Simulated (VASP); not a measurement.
Crystal: PdPtSe2.

```
Pd Pt Se
1.0
     3.34974    0.00000    0.00000
     0.00000    3.34974    0.00000
     0.00000    0.00000    6.97601
Pd Pt Se
1 1 2
Direct
  0.50000 0.50000 0.00000
  0.50000 0.50000 0.50000
  0.00000 0.00000 0.73131
  0.00000 0.00000 0.26869
```

The cell was generated, and may not be a known phase.

| Item | Value |
| --- | --- |
| Program | VASP 6.6.1 |
| Task | relaxation of cell and atoms |
| Functional | PBE |
| Potentials or basis | VASP PAW PBE potentials, release 64 (Pd, Pt, Se) |
| Cutoff | 500 eV |
| k mesh | 4 × 4 × 2 |
| Occupations | gaussian, width 0.15 eV |
| Spin | no spin polarisation |

At the start: pressure -11.6 GPa; volume 19.57 Å³/atom.

Task: Where does the relaxation end?

Result: Over 8 steps the energy falls by 119.2 meV/atom and the volume is 17.10 Å³/atom (-12.6 %); space group P4/mmm (No. 123, to 0.1 Å) before and after.

The path:
```tsv
step	energy change (eV)	largest force (eV/Å)	pressure (GPa)	volume (Å³)
1	0.0000	0.3041	-11.59	78.28
2	-0.1419	1.2764	14.97	63.31
3	-0.3817	0.8117	0.09	69.22
4	-0.3817	0.8236	0.43	69.04
5	-0.4329	0.5402	0.58	68.56
6	-0.4736	0.0828	1.42	67.68
7	-0.4686	0.0260	-2.24	69.52
8	-0.4769	0.0389	-0.05	68.38
```

Final structure:
```
Pd Pt Se
1.0
     3.22390    0.00000    0.00000
     0.00000    3.22390    0.00000
     0.00000    0.00000    6.57946
Pd Pt Se
1 1 2
Cartesian
  1.6120 1.6120 0.0000
  1.6120 1.6120 3.2897
  0.0000 0.0000 4.9280
  0.0000 0.0000 1.6515
```

Caveat: the k points lie up to 0.49 Å⁻¹ apart in the final cell, too coarse for converged energies and pressures of a metal; the relaxation stopped at a loose force limit of 0.08 eV/Å, so its end isn't a converged minimum.

Cost: the PBE cell relaxation behind this (4 atoms in its input) took 2.5 min on one MPI rank of Intel Xeon 8481C. Launch command: `mpirun -np 1 vasp_std > vasp.out`. The host was shared with other jobs, which can slow a run.
